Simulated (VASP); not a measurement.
# GaP (F-43m) in VASP: notebook

Runs on GaP. Level: r2SCAN. Tasks: single point.

Everything below comes from runs of VASP 6.6.1. Logs are shortened: lines on timing, memory, paths and dates and some standing lists are left out, and cuts for length are marked.

### Step 1. The cell of the first run

It takes space group F-43m (No. 216, cubic). Conventional cell: a = 5.451 Å, b = 5.451 Å, c = 5.451 Å, α = 90.00°, β = 90.00°, γ = 90.00°. Ga (site symmetry -43m) has 4 P at 2.36 Å within 3.1 Å. P (site symmetry -43m) has 4 Ga at 2.36 Å within 3.1 Å.

### Step 2. Single point, r2SCAN

POSCAR reads:

```
GaP
1.0
    0.0000000000      2.7255000000      2.7255000000
    2.7255000000      0.0000000000      2.7255000000
    2.7255000000      2.7255000000      0.0000000000
Ga P
1 1
Direct
    0.0000000000      0.0000000000      0.0000000000
    0.2500000000      0.2500000000      0.2500000000
```

INCAR.step1 reads:

```
PREC = Accurate
ENCUT = 550
ISMEAR = 0
SIGMA = 0.1
LREAL = F
LASPH = T
NELM = 120
NBANDS = 16
GGA = PE
ALGO = Normal
EDIFF = 1E-5
LWAVE = T
LCHARG = F
GGA_COMPAT = F
```

INCAR.step2 reads:

```
PREC = Accurate
ENCUT = 550
EDIFF = 1E-6
ISMEAR = 0
SIGMA = 0.1
LREAL = F
LASPH = T
NELM = 120
ALGO = Normal
ISIF = 2
LWAVE = F
LCHARG = F
METAGGA = R2SCAN
LMIXTAU = T
NBANDS = 16
ISTART = 1
GGA_COMPAT = F
```

KPOINTS reads:

```
Automatic mesh
0
Gamma
  6 6 6
```

Potentials or basis: VASP PAW PBE potentials, release 64 (Ga_d, P).

The run is started by

```bash
cat potpaw_PBE.64/Ga_d/POTCAR potpaw_PBE.64/P/POTCAR > POTCAR
cp INCAR.step1 INCAR
mpirun -np 1 vasp_std > vasp.out
cp INCAR.step2 INCAR
mpirun -np 1 vasp_std > vasp.out
```

OUTCAR:

```text
PREC = Accurate
   ENCUT = 550
   EDIFF = 1E-6
   ISMEAR = 0
   LREAL = F
   LASPH = T
   NELM = 120
   ISIF = 2
   METAGGA = R2SCAN
   ISTART = 1

 ion  position               nearest neighbor table
   1  0.000  0.000  0.000-   2 2.36   2 2.36   2 2.36   2 2.36
   2  0.250  0.250  0.250-   1 2.36   1 2.36   1 2.36   1 2.36

  LATTYP: Found a face centered cubic cell.
 ALAT       =     5.4510000000

  Lattice vectors:

 A1 = (   0.0000000000,   2.7255000000,   2.7255000000)
 A2 = (   2.7255000000,   0.0000000000,   2.7255000000)
 A3 = (   2.7255000000,   2.7255000000,   0.0000000000)

Analysis of symmetry for initial positions (statically):
=====================================================================
 Subroutine PRICEL returns:
 Original cell was already a primitive cell.

 Routine SETGRP: Setting up the symmetry group for a
 face centered cubic supercell.

 Subroutine GETGRP returns: Found 24 space group operations
 (whereof 24 operations were pure point group operations)
 out of a pool of 48 trial point group operations.

The static configuration has the point symmetry T_d .

Analysis of symmetry for dynamics (positions and initial velocities):
=====================================================================
 Subroutine PRICEL returns:
 Original cell was already a primitive cell.

 Routine SETGRP: Setting up the symmetry group for a
 face centered cubic supercell.

 Subroutine GETGRP returns: Found 24 space group operations
 (whereof 24 operations were pure point group operations)
 out of a pool of 48 trial point group operations.

The dynamic configuration has the point symmetry T_d .

 Subroutine INISYM returns: Found 24 space group operations
 (whereof 24 operations are pure point group operations),
 and found     1 'primitive' translations

----------------------------------------------------------------------------------------

                                     Primitive cell

  volume of cell :      40.4919

  direct lattice vectors                    reciprocal lattice vectors
     0.000000000  2.725500000  2.725500000    -0.183452578  0.183452578  0.183452578
     2.725500000  0.000000000  2.725500000     0.183452578 -0.183452578  0.183452578
     2.725500000  2.725500000  0.000000000     0.183452578  0.183452578 -0.183452578

  length of vectors
     3.854439064  3.854439064  3.854439064     0.317749185  0.317749185  0.317749185

  position of ions in fractional coordinates (direct lattice)
     0.000000000  0.000000000  0.000000000
     0.250000000  0.250000000  0.250000000

  ion indices of the primitive-cell ions
   primitive index   ion index
                 1           1
                 2           2

----------------------------------------------------------------------------------------

 KPOINTS: Automatic mesh

Automatic generation of k-mesh.
 Grid dimensions read from file:
 generate k-points for:    6    6    6

 Generating k-lattice:

  Cartesian coordinates                     Fractional coordinates (reciprocal lattice)
    -0.030575430  0.030575430  0.030575430     0.166666667  0.000000000  0.000000000
     0.030575430 -0.030575430  0.030575430     0.000000000  0.166666667  0.000000000
     0.030575430  0.030575430 -0.030575430     0.000000000  0.000000000  0.166666667

  Length of vectors
     0.052958198  0.052958198  0.052958198

  Shift w.r.t. Gamma in fractional coordinates (k-lattice)
     0.000000000  0.000000000  0.000000000

 Subroutine IBZKPT returns following result:
 ===========================================

 Found     16 irreducible k-points:

 Following reciprocal coordinates:
            Coordinates               Weight
  0.000000  0.000000  0.000000      1.000000
  0.166667  0.000000  0.000000      8.000000
  0.333333  0.000000  0.000000      8.000000
  0.500000  0.000000  0.000000      4.000000
  0.166667  0.166667  0.000000      6.000000
  0.333333  0.166667  0.000000     24.000000
[... 8 lines left out ...]
 -0.333333  0.333333  0.166667     24.000000
 -0.333333  0.500000  0.166667     12.000000
   k-points           NKPTS =     16   k-points in BZ     NKDIM =     16   number of bands    NBANDS=     16
   number of dos      NEDOS =    301   number of ions     NIONS =      2
   total plane-waves  NPLWV =  27000
   dimension x,y,z NGX =    30 NGY =   30 NGZ =   30
   dimension x,y,z NGXF=    60 NGYF=   60 NGZF=   60
   ions per type =               1   1
   NGX,Y,Z   is equivalent  to a cutoff of  12.94, 12.94, 12.94 a.u.
   NGXF,Y,Z  is equivalent  to a cutoff of  25.88, 25.88, 25.88 a.u.
 SYSTEM =  unknown system
   PREC   = accura    normal or accurate (medium, high low for compatibility)
   ISTART =      1    job   : 0-new  1-cont  2-samecut
   ICHARG =      0    charge: 1-file 2-atom 10-const
   ISPIN  =      1    spin polarized calculation?
   LNONCOLLINEAR =      F non collinear calculations
   LSORBIT =      F    spin-orbit coupling
   LASPH  =      T    aspherical Exc in radial PAW
   ENCUT  =  550.0 eV  40.42 Ry    6.36 a.u.   7.37  7.37  7.37*2*pi/ulx,y,z
   NELM   =    120;   NELMIN=  2; NELMDL=  0     # of ELM steps
   EDIFF  = 0.1E-05   stopping-criterion for ELM
   LREAL  =      F    real-space projection
   EDIFFG = 0.1E-04   stopping-criterion for IOM
   NSW    =      0    number of steps for IOM
   IBRION =     -1    ionic relax: 0-MD 1-quasi-New 2-CG
   NFREE  =      0    steps in history (QN), initial steepest desc. (CG)
   ISIF   =      2    stress and relaxation
   ISYM   =      2    0-nonsym 1-usesym 2-fastsym
   POTIM  = 0.5000    time-step for ionic-motion
   TEBEG  =    0.0;   TEEND  =   0.0 temperature during run
   PSTRESS=    0.0 pullay stress
   NELECT =      18.0000    total number of electrons
   NUPDOWN=      -1.0000    fix difference up-down
   EMIN   =  10.00;   EMAX   =-10.00  energy-range for DOS
   EFERMI =   0.00;   METHOD = LEGACY
   ISMEAR =     0;   SIGMA  =   0.10  broadening in eV -4-tet -1-fermi 0-gaus
   EFERMI_NEDOS =   21; number of points for ismear=-14 and -15
   IALGO  =     38    algorithm
   IMIX   =      4    mixing-type and parameters
     AMIX     =   0.40;   BMIX     =  1.00
     AMIX_MAG =   1.60;   BMIX_MAG =  1.00
  volume/ion in A,a.u.               =      20.25       136.63
  Fermi-wavevector in a.u.,A,eV,Ry     =   1.249423  2.361067 21.239480  1.561058
  Thomas-Fermi vector in A             =   2.383464
   LORBIT       =      0    0 simple, 1 ext, 2 COOP (PROOUT), +10 PAW based schemes
   METAGGA = R2SCAN    functional components
   LHFCALC =     F    Hartree Fock is set to
   AEXX    =    0.0000 exact exchange contribution
   IVDW    =     0    specifies the selected vdW correction
   LEPSILON=     F    determine dielectric tensor
   LRPA    =     F    only Hartree local field effects (RPA)
 non-spin polarized calculation
 Gauss-broadening in eV      SIGMA  =   0.10
  energy-cutoff  :      550.00
  volume of cell :       40.49
 maximum number of plane-waves:      1243
 NGX is ok and might be reduce to    30

 number of electron      17.9999989 magnetization

 Free energy of the ion-electron system (eV)
  ---------------------------------------------------
  ext. energy  EPLUGINS =         0.00000000
  ---------------------------------------------------
  free energy    TOTEN  =       -21.45094340 eV

  energy without entropy =      -21.45094340  energy(sigma->0) =      -21.45094340

 E-fermi :   4.9423     XC(G=0): -10.5454

 val. band max:        4.4645017481   @ k =   0.0000   0.0000   0.0000
 cond. band min:       6.3741637805   @ k =   0.5000   0.5000   0.0000
 fundamental gap:      1.9096620324
 Fermi energy:         4.9423174282

 k-point     1 :       0.0000    0.0000    0.0000
  band No.  band energies     occupation
      1     -10.5306      2.00000
      2     -10.5306      2.00000
      3     -10.5306      2.00000
      4     -10.4171      2.00000
      5     -10.4171      2.00000
      6      -8.5552      2.00000
[... 8 lines left out ...]
     15      14.7343      0.00000
     16      14.7343      0.00000

 k-point     2 :       0.1667    0.0000    0.0000
  band No.  band energies     occupation
      1     -10.5574      2.00000
      2     -10.5222      2.00000
      3     -10.5222      2.00000
      4     -10.4169      2.00000
      5     -10.4169      2.00000
      6      -8.1800      2.00000
[... 8 lines left out ...]
     15      13.9084      0.00000
     16      15.1856      0.00000

 k-point     3 :       0.3333    0.0000    0.0000
  band No.  band energies     occupation
      1     -10.6029      2.00000
      2     -10.5083      2.00000
      3     -10.5083      2.00000
      4     -10.4134      2.00000
      5     -10.4134      2.00000
      6      -7.1881      2.00000
[... 8 lines left out ...]
     15      14.6420      0.00000
     16      14.7983      0.00000

 k-point     4 :       0.5000    0.0000    0.0000
  band No.  band energies     occupation
      1     -10.6230      2.00000
      2     -10.5032      2.00000
      3     -10.5032      2.00000
      4     -10.4097      2.00000
      5     -10.4097      2.00000
      6      -6.3942      2.00000
[... 8 lines left out ...]
     15      16.7913      0.00000
     16      16.7913      0.00000
[... 172 lines left out ...]
 k-point    14 :       0.5000    0.3333    0.1667
  band No.  band energies     occupation
      1     -10.6288      2.00000
      2     -10.4927      2.00000
      3     -10.4816      2.00000
      4     -10.4320      2.00000
      5     -10.4055      2.00000
      6      -6.3787      2.00000
[... 8 lines left out ...]
     15      16.9890      0.00000
     16      18.5199      0.00000

 k-point    15 :      -0.3333    0.3333    0.1667
  band No.  band energies     occupation
      1     -10.6359      2.00000
      2     -10.4921      2.00000
      3     -10.4742      2.00000
      4     -10.4285      2.00000
      5     -10.4088      2.00000
      6      -5.7027      2.00000
[... 8 lines left out ...]
     15      17.6849      0.00000
     16      17.9970      0.00000

 k-point    16 :      -0.3333    0.5000    0.1667
  band No.  band energies     occupation
      1     -10.6471      2.00000
      2     -10.4805      2.00000
      3     -10.4649      2.00000
      4     -10.4395      2.00000
      5     -10.4029      2.00000
      6      -5.3882      2.00000
[... 8 lines left out ...]
     15      17.0440      0.00000
     16      18.8491      0.00000

------------------------ aborting loop because EDIFF is reached ----------------------------------------

  FORCE on cell =-STRESS in cart. coord.  units (eV):
  Direction    XX          YY          ZZ          XY          YZ          ZX
  --------------------------------------------------------------------------------------
  -------------------------------------------------------------------------------------
  Total       -0.0040716     -0.0040716     -0.0040716     -0.0000000      0.0000000      0.0000000
  in kB       -0.1611046     -0.1611046     -0.1611046     -0.0000000      0.0000000      0.0000000
  external PRESSURE =      -0.1611046 kB  Pullay stress =       0.0000000 kB

 VOLUME and BASIS-vectors are now :
 -----------------------------------------------------------------------------
  energy-cutoff  :      550.00
  volume of cell :       40.49
      direct lattice vectors                 reciprocal lattice vectors
     0.000000000  2.725500000  2.725500000    -0.183452578  0.183452578  0.183452578
     2.725500000  0.000000000  2.725500000     0.183452578 -0.183452578  0.183452578
     2.725500000  2.725500000  0.000000000     0.183452578  0.183452578 -0.183452578

 POSITION                                       TOTAL-FORCE (eV/Angst)
 -----------------------------------------------------------------------------------
      0.00000      0.00000      0.00000         0.000000      0.000000      0.000000
      1.36275      1.36275      1.36275        -0.000000     -0.000000     -0.000000
 -----------------------------------------------------------------------------------
    total drift:                               -0.000002     -0.000002     -0.000002

  FREE ENERGIE OF THE ION-ELECTRON SYSTEM (eV)
  ---------------------------------------------------
  free  energy   TOTEN  =       -21.4509433950 eV

  energy  without entropy=      -21.4509433950  energy(sigma->0) =      -21.45094340
```

Run time: 76 s. Hardware: 1 thread of Intel Xeon 8481C, shared host; peak memory 0.17 GiB.

Results:

```yaml
Free_energy: -21.4509 eV
Pressure: 0.0 GPa
Band_gap_on_the_k_mesh: 1.91 eV (least direct gap 2.34 eV)
```

Caveat: the PAW data sets were made with another functional, which shifts forces and pressure a little.

### Step 3. Single point, r2SCAN

POSCAR reads:

```
GaP
1.0
    0.0000000000      2.7257815340      2.7257815340
    2.7257815340      0.0000000000      2.7257815340
    2.7257815340      2.7257815340      0.0000000000
Ga P
1 1
Direct
    0.0000000000      0.0000000000      0.0000000000
    0.2500000000      0.2500000000      0.2500000000
```

INCAR.step1 reads:

```
SYSTEM = GaP
ALGO     = Normal         ! electronic algorithm
EDIFF    = 1E-5           ! SCF threshold, eV
ENCUT    = 550            ! plane-wave cutoff, eV
GGA      = PE             ! functional
GGA_COMPAT= .FALSE.      
ISMEAR   = 0              ! smearing method
LASPH    = .TRUE.         ! aspherical terms in the spheres
LCHARG   = .FALSE.        ! write CHGCAR
LREAL    = .FALSE.        ! projectors in reciprocal space
LWAVE    = .TRUE.         ! write WAVECAR
NBANDS   = 16             ! bands
NELM     = 120            ! most SCF steps
PREC     = Accurate       ! precision mode
SIGMA    = 0.01           ! smearing width, eV
```

INCAR.step2 reads:

```
SYSTEM = GaP
ALGO     = Normal         ! electronic algorithm
EDIFF    = 1E-6           ! SCF threshold, eV
ENCUT    = 550            ! plane-wave cutoff, eV
GGA_COMPAT= .FALSE.      
ISIF     = 2              ! what is computed and relaxed
ISMEAR   = 0              ! smearing method
ISTART   = 1            
LASPH    = .TRUE.         ! aspherical terms in the spheres
LCHARG   = .FALSE.        ! write CHGCAR
LMIXTAU  = .TRUE.       
LREAL    = .FALSE.        ! projectors in reciprocal space
LWAVE    = .FALSE.        ! write WAVECAR
METAGGA  = R2SCAN         ! meta-GGA
NBANDS   = 16             ! bands
NELM     = 120            ! most SCF steps
PREC     = Accurate       ! precision mode
SIGMA    = 0.01           ! smearing width, eV
```

KPOINTS reads:

```
k-points
0
G
  8 8 8
  0 0 0
```

Potentials or basis: VASP PAW PBE potentials, release 64 (Ga_d, P).

The run is started by

```bash
cat potpaw_PBE.64/Ga_d/POTCAR potpaw_PBE.64/P/POTCAR > POTCAR
cp INCAR.step1 INCAR
mpirun -np 1 vasp_std > vasp.out
cp INCAR.step2 INCAR
mpirun -np 1 vasp_std > vasp.out
```

Run time: 53 s. Hardware: 1 thread of Intel Xeon 8481C, shared host; peak memory 0.18 GiB.

The run converged. Its results:

| Item | Value |
| --- | --- |
| Free energy | -21.4630 eV |
| Pressure | -0.1 GPa |
| Band gap on the k mesh | 1.90 eV (least direct gap 2.34 eV) |

Levels at points of the mesh, in eV from the valence-band top:
```tsv
k point	band 6	band 7	band 8	band 9	band 10	band 11	band 12	band 13
(0.00, 0.00, 0.00)	-13.02	0.00	0.00	0.00	2.34	4.19	4.19	4.19
(0.50, 0.00, 0.00)	-10.86	-6.84	-1.17	-1.17	2.04	5.06	5.06	8.83
(0.50, 0.50, 0.00)	-9.92	-6.95	-2.80	-2.80	1.91	2.10	11.35	11.35
```

Caveat: the PAW data sets were made with another functional, which shifts forces and pressure a little. A k mesh can miss the band edges.
